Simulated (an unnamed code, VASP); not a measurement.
# One calculation of Tl, two programs

```
Tl
1.0
    -1.68013    1.68013    2.50989
     1.68013   -1.68013    2.50989
     1.68013    1.68013   -2.50989
Tl
1
Direct
  0.00000 0.00000 0.00000
```

Alike in both runs: functional PBEsol; k mesh 22 × 22 × 22; occupations gaussian, width 0.1 eV; no spin polarisation.

The unnamed code relaxed the structure, and its values are those at the end. VASP's run is a single point on that final structure, the one shown.

```csv
,VASP,unnamed code
version,VASP 6.6.1,unnamed code
potentials or method,"VASP PAW PBE potentials, release 64 (Tl_d)","scalar-relativistic, plane waves, PAW"
plane-wave cutoff (eV),520,420
valence electrons in the cell,13,13
```

```csv
,VASP,unnamed code,unnamed code less VASP
gap on the k mesh at the Fermi level (eV),none,none,-
pressure (GPa),-0.1,0.0,+0.05
```

VASP's potentials were made for PBE, not for PBEsol. A gap of «none» marks a metal or a gap that the smearing closes.

Spin-orbit coupling is off throughout.
